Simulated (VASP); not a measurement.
# Sr3NbO2 (Cmmm) in VASP: notebook

The runs below take Sr3NbO2 through single point, with PBE.

Program: VASP 6.6.1. These are calculated values, not measurements. Logs are shortened: lines on timing, memory, paths and dates and some standing lists are left out, and cuts for length are marked.

**1. The cell of the first run**

It takes space group Cmmm (No. 65, orthorhombic). Conventional cell: a = 5.564 Å, b = 9.361 Å, c = 4.389 Å, α = 90.00°, β = 90.00°, γ = 90.00°. Within 3.5 Å of Sr (site symmetry m2m) lie 5 Sr at 2.67 to 3.23 Å and 4 O at 2.72 Å and 3 Nb at 3.16 to 3.17 Å. Sr (site symmetry mmm) has 4 Sr at 2.67 Å and 4 O at 2.72 Å and 4 Nb at 3.54 Å within 3.6 Å. Within 4.2 Å of Nb (site symmetry mmm) lie 10 Sr at 3.16 to 3.54 Å and 8 O at 3.50 Å. O (site symmetry 2/m) has 6 Sr at 2.72 Å and 2 O at 2.78 Å and 4 Nb at 3.50 Å within 3.6 Å.

The cell was generated, and may not be a known phase.

**2. Single point, PBE**

File INCAR:

```
PREC = Accurate
ENCUT = 600
EDIFF = 1E-6
ISMEAR = 0
SIGMA = 0.1
LREAL = False
LASPH = True
NELM = 120
ALGO = Normal
ISIF = 2
LWAVE = False
LCHARG = False
GGA = PE
NBANDS = 36
GGA_COMPAT = False
```

File KPOINTS:

```
regular mesh
0
Gamma
  4 4 4
```

File POSCAR:

```
Sr3NbO2
1.0
    2.7818694700     -4.6807157500      0.0000000000
    2.7818694700      4.6807157500      0.0000000000
    0.0000000000      0.0000000000      4.3889147400
Sr Nb O
3 1 2
Direct
    0.1624045400      0.8375954600      0.0000000000
    0.8375954600      0.1624045400      0.0000000000
    0.0000000000      0.0000000000      0.5000000000
    0.5000000000      0.5000000000      0.0000000000
    0.0000000000      0.5000000000      0.5000000000
    0.5000000000      0.0000000000      0.5000000000
```

Potentials or basis: VASP PAW PBE potentials, release 64 (Sr_sv, Nb_sv, O).

Command:

```
> cat potpaw_PBE.64/Sr_sv/POTCAR potpaw_PBE.64/Nb_sv/POTCAR potpaw_PBE.64/O/POTCAR > POTCAR
> mpirun -np 1 vasp_std > vasp.out
```

OUTCAR:

```text
PREC = Accurate
   ENCUT = 600
   EDIFF = 1E-6
   ISMEAR = 0
   LREAL = False
   LASPH = True
   NELM = 120
   ISIF = 2
   GGA = PE

 ion  position               nearest neighbor table
   1  0.162  0.838  0.000-   3 2.67   3 2.67   6 2.72   5 2.72   5 2.72   6 2.72   2 3.04   4 3.16
                             4 3.17   4 3.17   2 3.23   2 3.23   3 4.75   3 4.75   3 4.75   3 4.75
   2  0.838  0.162  0.000-   3 2.67   3 2.67   6 2.72   5 2.72   5 2.72   6 2.72   1 3.04   4 3.16
                             4 3.17   4 3.17   1 3.23   1 3.23   3 4.75   3 4.75   3 4.75   3 4.75
   3  0.000  0.000  0.500-   1 2.67   2 2.67   1 2.67   2 2.67   5 2.72   6 2.72   5 2.72   6 2.72
                             4 3.54   4 3.54   4 3.54   4 3.54   2 4.75   2 4.75   2 4.75   1 4.75
   4  0.500  0.500  0.000-   1 3.16   2 3.16   1 3.17   2 3.17   1 3.17   2 3.17   3 3.54   3 3.54
                             3 3.54   3 3.54
   5  0.000  0.500  0.500-   3 2.72   3 2.72   1 2.72   1 2.72   2 2.72   2 2.72
   6  0.500  0.000  0.500-   3 2.72   3 2.72   1 2.72   1 2.72   2 2.72   2 2.72

  LATTYP: Found a base centered orthorhombic cell.
 ALAT       =     5.5637389400
 B/A-ratio  =     1.6825792153
 C/A-ratio  =     0.7888426807

  Lattice vectors:

 A1 = (   2.7818694700,  -4.6807157500,   0.0000000000)
 A2 = (   2.7818694700,   4.6807157500,   0.0000000000)
 A3 = (   0.0000000000,   0.0000000000,   4.3889147400)

Analysis of symmetry for initial positions (statically):
=====================================================================
 Subroutine PRICEL returns:
 Original cell was already a primitive cell.

 Routine SETGRP: Setting up the symmetry group for a
 base centered orthorhombic supercell.

 Subroutine GETGRP returns: Found  8 space group operations
 (whereof  8 operations were pure point group operations)
 out of a pool of  8 trial point group operations.

The static configuration has the point symmetry D_2h.

Analysis of symmetry for dynamics (positions and initial velocities):
=====================================================================
 Subroutine PRICEL returns:
 Original cell was already a primitive cell.

 Routine SETGRP: Setting up the symmetry group for a
 base centered orthorhombic supercell.

 Subroutine GETGRP returns: Found  8 space group operations
 (whereof  8 operations were pure point group operations)
 out of a pool of  8 trial point group operations.

The dynamic configuration has the point symmetry D_2h.

 Subroutine INISYM returns: Found  8 space group operations
 (whereof  8 operations are pure point group operations),
 and found     1 'primitive' translations

----------------------------------------------------------------------------------------

                                     Primitive cell

  volume of cell :     114.2973

  direct lattice vectors                    reciprocal lattice vectors
     2.781869470 -4.680715750  0.000000000     0.179735248 -0.106821270  0.000000000
     2.781869470  4.680715750  0.000000000     0.179735248  0.106821270  0.000000000
     0.000000000  0.000000000  4.388914740     0.000000000  0.000000000  0.227846759

  length of vectors
     5.444988309  5.444988309  4.388914740     0.209082623  0.209082623  0.227846759

  position of ions in fractional coordinates (direct lattice)
     0.162404540  0.837595460  0.000000000
     0.837595460  0.162404540  0.000000000
     0.000000000  0.000000000  0.500000000
     0.500000000  0.500000000  0.000000000
     0.000000000  0.500000000  0.500000000
     0.500000000  0.000000000  0.500000000

  ion indices of the primitive-cell ions
   primitive index   ion index
                 1           1
                 2           2
                 3           3
                 4           4
                 5           5
                 6           6

----------------------------------------------------------------------------------------

 KPOINTS: regular mesh

Automatic generation of k-mesh.
 Grid dimensions read from file:
 generate k-points for:    4    4    4

 Generating k-lattice:

  Cartesian coordinates                     Fractional coordinates (reciprocal lattice)
     0.044933812 -0.026705317  0.000000000     0.250000000  0.000000000  0.000000000
     0.044933812  0.026705317  0.000000000     0.000000000  0.250000000  0.000000000
     0.000000000  0.000000000  0.056961690     0.000000000  0.000000000  0.250000000

  Length of vectors
     0.052270656  0.052270656  0.056961690

  Shift w.r.t. Gamma in fractional coordinates (k-lattice)
     0.000000000  0.000000000  0.000000000

 Subroutine IBZKPT returns following result:
 ===========================================

 Found     21 irreducible k-points:

 Following reciprocal coordinates:
            Coordinates               Weight
  0.000000  0.000000  0.000000      1.000000
  0.250000  0.000000  0.000000      4.000000
  0.500000  0.000000  0.000000      2.000000
  0.250000  0.250000  0.000000      2.000000
  0.500000  0.250000  0.000000      4.000000
 -0.250000  0.250000  0.000000      2.000000
[... 13 lines left out ...]
 -0.250000  0.250000  0.500000      2.000000
  0.500000  0.500000  0.500000      1.000000
   k-points           NKPTS =     21   k-points in BZ     NKDIM =     21   number of bands    NBANDS=     36
   number of dos      NEDOS =    301   number of ions     NIONS =      6
   total plane-waves  NPLWV =  82944
   dimension x,y,z NGX =    48 NGY =   48 NGZ =   36
   dimension x,y,z NGXF=    96 NGYF=   96 NGZF=   72
   ions per type =               3   1   2
   NGX,Y,Z   is equivalent  to a cutoff of  14.66, 14.66, 13.64 a.u.
   NGXF,Y,Z  is equivalent  to a cutoff of  29.31, 29.31, 27.27 a.u.
 SYSTEM =  unknown system
   PREC   = accura    normal or accurate (medium, high low for compatibility)
   ISTART =      0    job   : 0-new  1-cont  2-samecut
   ICHARG =      2    charge: 1-file 2-atom 10-const
   ISPIN  =      1    spin polarized calculation?
   LNONCOLLINEAR =      F non collinear calculations
   LSORBIT =      F    spin-orbit coupling
   LASPH  =      T    aspherical Exc in radial PAW
   ENCUT  =  600.0 eV  44.10 Ry    6.64 a.u.  10.87 10.87  8.77*2*pi/ulx,y,z
   NELM   =    120;   NELMIN=  2; NELMDL= -5     # of ELM steps
   EDIFF  = 0.1E-05   stopping-criterion for ELM
   LREAL  =      F    real-space projection
   EDIFFG = 0.1E-04   stopping-criterion for IOM
   NSW    =      0    number of steps for IOM
   IBRION =     -1    ionic relax: 0-MD 1-quasi-New 2-CG
   NFREE  =      0    steps in history (QN), initial steepest desc. (CG)
   ISIF   =      2    stress and relaxation
   ISYM   =      2    0-nonsym 1-usesym 2-fastsym
   POTIM  = 0.5000    time-step for ionic-motion
   TEBEG  =    0.0;   TEEND  =   0.0 temperature during run
   PSTRESS=    0.0 pullay stress
   NELECT =      55.0000    total number of electrons
   NUPDOWN=      -1.0000    fix difference up-down
   EMIN   =  10.00;   EMAX   =-10.00  energy-range for DOS
   EFERMI =   0.00;   METHOD = LEGACY
   ISMEAR =     0;   SIGMA  =   0.10  broadening in eV -4-tet -1-fermi 0-gaus
   EFERMI_NEDOS =   21; number of points for ismear=-14 and -15
   IALGO  =     38    algorithm
   IMIX   =      4    mixing-type and parameters
     AMIX     =   0.40;   BMIX     =  1.00
     AMIX_MAG =   1.60;   BMIX_MAG =  1.00
  volume/ion in A,a.u.               =      19.05       128.55
  Fermi-wavevector in a.u.,A,eV,Ry     =   1.282873  2.424279 22.391968  1.645763
  Thomas-Fermi vector in A             =   2.415159
   LORBIT       =      0    0 simple, 1 ext, 2 COOP (PROOUT), +10 PAW based schemes
   GGA     = PE    functional components
   LHFCALC =     F    Hartree Fock is set to
   AEXX    =    0.0000 exact exchange contribution
   IVDW    =     0    specifies the selected vdW correction
   LEPSILON=     F    determine dielectric tensor
   LRPA    =     F    only Hartree local field effects (RPA)
 non-spin polarized calculation
 Gauss-broadening in eV      SIGMA  =   0.10
  energy-cutoff  :      600.00
  volume of cell :      114.30
 maximum number of plane-waves:      3831
 NGX is ok and might be reduce to    48
   NGX = 21   NGY = 21   NGZ = 17

 number of electron      54.9999993 magnetization

 Free energy of the ion-electron system (eV)
  ---------------------------------------------------
  ext. energy  EPLUGINS =         0.00000000
  ---------------------------------------------------
  free energy    TOTEN  =       -22.31653505 eV

  energy without entropy =      -22.28621565  energy(sigma->0) =      -22.30137535

 E-fermi :   4.9132     XC(G=0): -10.4465

 val. band max:        4.8907068758   @ k =   0.5000   0.2500   0.0000
 cond. band min:       4.9272291576   @ k =   0.5000   0.2500   0.2500
 fundamental gap:      0.0365222817
 Fermi energy:         4.9131936897

 k-point     1 :       0.0000    0.0000    0.0000
  band No.  band energies     occupation
      1     -50.0434      2.00000
      2     -31.3817      2.00000
      3     -30.1285      2.00000
      4     -30.0344      2.00000
      5     -26.2524      2.00000
      6     -26.1860      2.00000
[... 28 lines left out ...]
     35       8.1956      0.00000
     36       8.7870      0.00000

 k-point     2 :       0.2500    0.0000    0.0000
  band No.  band energies     occupation
      1     -50.0433      2.00000
      2     -31.3752      2.00000
      3     -30.1679      2.00000
      4     -30.0060      2.00000
      5     -26.2522      2.00000
      6     -26.1851      2.00000
[... 28 lines left out ...]
     35       8.2295      0.00000
     36       8.6739      0.00000

 k-point     3 :       0.5000    0.0000    0.0000
  band No.  band energies     occupation
      1     -50.0433      2.00000
      2     -31.3686      2.00000
      3     -30.1970      2.00000
      4     -29.9881      2.00000
      5     -26.2521      2.00000
      6     -26.1842      2.00000
[... 28 lines left out ...]
     35       8.5957      0.00000
     36       9.2345      0.00000
[... 625 lines left out ...]
 k-point    20 :      -0.2500    0.2500    0.5000
  band No.  band energies     occupation
      1     -50.0431      2.00000
      2     -31.0525      2.00000
      3     -30.3888      2.00000
      4     -30.1633      2.00000
      5     -26.2598      2.00000
      6     -26.1803      2.00000
[... 28 lines left out ...]
     35       7.3750      0.00000
     36       8.5865      0.00000

 k-point    21 :       0.5000    0.5000    0.5000
  band No.  band energies     occupation
      1     -50.0431      2.00000
      2     -31.0519      2.00000
      3     -30.3023      2.00000
      4     -30.2558      2.00000
      5     -26.2597      2.00000
      6     -26.1746      2.00000
[... 28 lines left out ...]
     35       8.3942      0.00000
     36       9.1865      0.00000

------------------------ aborting loop because EDIFF is reached ----------------------------------------

  FORCE on cell =-STRESS in cart. coord.  units (eV):
  Direction    XX          YY          ZZ          XY          YZ          ZX
  --------------------------------------------------------------------------------------
  -------------------------------------------------------------------------------------
  Total        4.8197429      8.3409335      5.7069246      0.0000000      0.0000000      0.0000000
  in kB       67.5613474    116.9200743     79.9975271      0.0000000      0.0000000      0.0000000
  external PRESSURE =      88.1596496 kB  Pullay stress =       0.0000000 kB

 VOLUME and BASIS-vectors are now :
 -----------------------------------------------------------------------------
  energy-cutoff  :      600.00
  volume of cell :      114.30
      direct lattice vectors                 reciprocal lattice vectors
     2.781869470 -4.680715750  0.000000000     0.179735248 -0.106821270  0.000000000
     2.781869470  4.680715750  0.000000000     0.179735248  0.106821270  0.000000000
     0.000000000  0.000000000  4.388914740     0.000000000  0.000000000  0.227846759

 POSITION                                       TOTAL-FORCE (eV/Angst)
 -----------------------------------------------------------------------------------
      2.78187      3.16038      0.00000         0.000000     -5.262769     -0.000000
      2.78187     -3.16038      0.00000         0.000000      5.262769      0.000000
      0.00000      0.00000      2.19446         0.000000      0.000000      0.000000
      2.78187      0.00000      0.00000        -0.000000      0.000000      0.000000
      1.39093      2.34036      2.19446        -0.000000      0.000000      0.000000
      1.39093     -2.34036      2.19446         0.000000     -0.000000      0.000000
 -----------------------------------------------------------------------------------
    total drift:                                0.000000      0.000000      0.000000

  FREE ENERGIE OF THE ION-ELECTRON SYSTEM (eV)
  ---------------------------------------------------
  free  energy   TOTEN  =       -22.3165350471 eV

  energy  without entropy=      -22.2862156462  energy(sigma->0) =      -22.30137535
```

Run time: 2.8 min. Hardware: 1 thread of Oxide Virtual Turin-like, shared host; peak memory 0.29 GiB.

What came out:

| Quantity | Value |
| --- | --- |
| Free energy | -22.3165 eV |
| Pressure | 8.8 GPa |
| Largest force | 5.263 eV/Å |
| Band gap on the k mesh | zero (an odd number of electrons rules out a gap without spin polarisation) |

Forces in eV/Å, atoms in the order of the input:
```
Sr   0.000 -5.263  0.000
Sr   0.000  5.263  0.000
Sr   0.000  0.000  0.000
Nb   0.000  0.000  0.000
O    0.000  0.000  0.000
O    0.000  0.000  0.000
```

Levels at points of the mesh, in eV from the Fermi level:
| k point | band 23 | band 24 | band 25 | band 26 | band 27 | band 28 | band 29 | band 30 | band 31 | band 32 |
| --- | --- | --- | --- | --- | --- | --- | --- | --- | --- | --- |
| (0.00, 0.00, 0.00) | -2.62 | -2.13 | -0.90 | -0.82 | -0.62 | 0.28 | 0.33 | 0.36 | 1.77 | 2.03 |
| (0.50, 0.00, 0.00) | -2.28 | -2.25 | -0.98 | -0.55 | -0.38 | -0.16 | 0.25 | 0.53 | 0.87 | 1.49 |
| (0.50, 0.50, 0.00) | -2.70 | -1.66 | -0.73 | -0.31 | -0.11 | 0.40 | 0.43 | 1.02 | 1.31 | 1.38 |
| (0.00, 0.00, 0.50) | -2.27 | -1.13 | -0.65 | -0.16 | 0.37 | 0.45 | 0.63 | 0.65 | 1.03 | 1.21 |
| (0.50, 0.00, 0.50) | -2.42 | -2.05 | -2.03 | -0.50 | -0.28 | 0.13 | 0.61 | 1.24 | 1.38 | 2.00 |
| (0.50, 0.50, 0.50) | -2.25 | -1.17 | -0.69 | -0.57 | -0.24 | -0.14 | -0.08 | 0.29 | 1.33 | 1.37 |

Caveat: the cell stands under pressure; forces of over 1 eV/Å act on the atoms, so gaps and moduli don't describe the material at rest.

**3. Single point, PBE, collinear spin**

File INCAR:

```
SYSTEM = Sr3NbO2
  ALGO = Normal
  EDIFF = 1E-6
  ENCUT = 600
  GGA = PE
  GGA_COMPAT = .False.
  ISIF = 2
  ISMEAR = 0
  ISPIN = 2
  LASPH = .True.
  LCHARG = .False.
  LMAXMIX = 4
  LORBIT = 11
  LREAL = .False.
  LWAVE = .False.
  MAGMOM = 0.01 0.01 -0.01 2.59 0.03 0.03
  NBANDS = 40
  NELM = 200
  PREC = Accurate
  SIGMA = 0.1
```

File KPOINTS:

```
k-points
0
Gamma
  4 4 4
  0 0 0
```

POSCAR is that of step 2.

Potentials or basis: VASP PAW PBE potentials, release 64 (Sr_sv, Nb_sv, O).

Command:

```
> cat potpaw_PBE.64/Sr_sv/POTCAR potpaw_PBE.64/Nb_sv/POTCAR potpaw_PBE.64/O/POTCAR > POTCAR
> mpirun -np 1 vasp_std > vasp.out
```

Run time: 17 min. Hardware: 1 thread of Oxide Virtual Turin-like, shared host; peak memory 0.42 GiB.

The run converged. Its results:

| Quantity | Value |
| --- | --- |
| Free energy | -22.4979 eV |
| Pressure | 10.8 GPa |
| Largest force | 5.614 eV/Å |
| Net moment | 3.30 μB per cell |
| Site moments | Sr +0.01, -0.01 (each value once); Nb +2.13; O +0.03 μB |
| Valence electrons inside the program's atomic spheres | Sr 8.30, 8.31 (each value once); Nb 10.76; O 4.86 |

Forces in eV/Å, atoms in the order of the input:
```
Sr   0.000 -5.614  0.000
Sr   0.000  5.614  0.000
Sr   0.000  0.000  0.000
Nb   0.000  0.000  0.000
O    0.000  0.000  0.000
O    0.000  0.000  0.000
```

Stress tensor (GPa, compression positive):
```
10.72  0.00  0.00
 0.00 14.10  0.00
 0.00  0.00  7.63
```

Levels at points of the mesh, in eV from the Fermi level:
Spin up:
| k point | band 27 | band 28 | band 29 | band 30 | band 31 | band 32 |
| --- | --- | --- | --- | --- | --- | --- |
| (0.00, 0.00, 0.00) | -0.66 | -0.57 | -0.50 | -0.38 | 1.44 | 1.81 |
| (0.50, 0.00, 0.00) | -0.99 | -0.64 | -0.57 | -0.02 | 0.09 | 1.22 |
| (0.50, 0.50, 0.00) | -0.69 | -0.14 | 0.00 | 0.24 | 0.75 | 1.08 |
| (0.00, 0.00, 0.50) | -0.38 | -0.27 | -0.13 | 0.16 | 0.34 | 0.85 |
| (0.50, 0.00, 0.50) | -1.10 | -0.63 | 0.06 | 0.61 | 0.97 | 1.64 |
| (0.50, 0.50, 0.50) | -0.99 | -0.58 | -0.53 | -0.41 | 0.56 | 1.14 |
Spin down:
| k point | band 23 | band 24 | band 25 | band 26 | band 27 | band 28 | band 29 | band 30 |
| --- | --- | --- | --- | --- | --- | --- | --- | --- |
| (0.00, 0.00, 0.00) | -2.66 | -2.13 | -0.61 | -0.45 | 0.07 | 1.03 | 1.06 | 1.40 |
| (0.50, 0.00, 0.00) | -2.27 | -2.26 | -0.73 | -0.56 | 0.23 | 0.91 | 1.16 | 1.26 |
| (0.50, 0.50, 0.00) | -2.72 | -1.49 | -0.62 | 0.38 | 0.42 | 1.11 | 1.18 | 1.25 |
| (0.00, 0.00, 0.50) | -2.30 | -0.95 | -0.60 | -0.28 | 0.70 | 1.19 | 1.27 | 1.36 |
| (0.50, 0.00, 0.50) | -2.37 | -2.05 | -1.91 | 0.10 | 0.55 | 0.96 | 1.07 | 1.08 |
| (0.50, 0.50, 0.50) | -2.31 | -0.69 | -0.55 | -0.33 | -0.32 | 0.55 | 0.89 | 1.17 |

Caveat: the stress differs along the axes, from 8 to 14 GPa; forces of over 1 eV/Å act on the atoms, so gaps and moduli don't describe the material at rest.

The gap in the log of VASP goes by the Fermi energy; the results here count the filled bands.